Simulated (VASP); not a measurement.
Crystal: Mg3ZnS4.

```
Mg Zn S
1.0
     0.03780   -0.01470    3.62409
     3.67029   -5.17255    0.05862
     3.70597    5.19768    0.01691
Mg Zn S
3 1 4
Direct
  0.50270 0.04204 0.50320
  0.48553 0.46468 0.03055
  0.95124 0.51849 0.48887
  0.06007 0.94892 0.00403
  0.00117 0.76056 0.25297
  0.48377 0.76870 0.72304
  0.52119 0.25174 0.23518
  0.99433 0.24486 0.76217
```

```yaml
Program: VASP 6.6.1
Task: relaxation of cell and atoms
Functional: PBE
Potentials_or_basis: VASP PAW PBE potentials, release 64 (Mg_sv, Zn, S)
Cutoff: 840 eV
k_mesh: 4 × 2 × 2
Occupations: gaussian, width 0.1 eV
Spin: no spin polarisation
```

At the start: pressure 5.1 GPa; volume 17.32 Å³/atom.

Q: Where does the relaxation end?

A: Over 24 steps the energy falls by 121.2 meV/atom and the volume is 17.61 Å³/atom (+1.6 %); space group P1 (No. 1, to 0.1 Å) before, Cmmm (No. 65, to 0.1 Å).

Step by step:
```tsv
step	energy change (eV)	largest force (eV/Å)	pressure (GPa)	volume (Å³)
1	0.0000	2.9700	5.05	138.59
2	-0.5281	0.6121	-2.55	149.77
3	-0.5337	0.6580	-1.86	148.35
4	-0.6464	0.5812	-0.49	144.94
5	-0.7139	0.6161	2.32	139.37
6	-0.7800	0.5202	1.70	139.98
7	-0.8409	0.5484	0.59	141.41
8	-0.8825	0.3828	-0.26	142.60
9	-0.9050	0.2111	-1.37	144.35
10	-0.9307	0.2283	-0.16	141.76
11	-0.9332	0.2430	0.40	140.68
12	-0.9468	0.1946	0.35	140.58
13	-0.9598	0.0869	0.37	140.31
14	-0.9632	0.0585	-0.41	141.70
15	-0.9634	0.0631	-0.26	141.42
16	-0.9652	0.0591	0.05	140.85
17	-0.9653	0.0590	0.08	140.78
18	-0.9665	0.0493	0.04	140.84
19	-0.9680	0.0525	-0.07	141.03
20	-0.9687	0.0283	0.12	140.66
21	-0.9687	0.0296	0.13	140.64
22	-0.9690	0.0373	-0.08	141.00
23	-0.9690	0.0362	-0.06	140.95
24	-0.9693	0.0201	-0.02	140.87
```

Final structure:
```
Mg Zn S
1.0
     0.00763   -0.00062    3.68019
     3.67859   -5.20252    0.00721
     3.67792    5.20381    0.00889
Mg Zn S
3 1 4
Cartesian
  1.8435 2.6017 1.8459
  5.5166 2.6028 1.8541
  3.6803 -0.0011 0.0081
  3.6874 -5.1984 3.6849
  3.6764 -2.5834 0.0083
  5.5836 -0.0027 1.8194
  1.7827 0.0005 1.8763
  3.6861 2.5831 3.6882
```

Caveat: the k points lie up to 0.52 Å⁻¹ apart in the final cell.

The PBE cell relaxation behind this (8 atoms in its input) took 39 min of wall time on one MPI rank of Intel Xeon Platinum 8259CL (Skylake/Cascade Lake). The command was `mpirun -np 1 vasp_std > vasp.out`. The host was shared, so the time is rough.
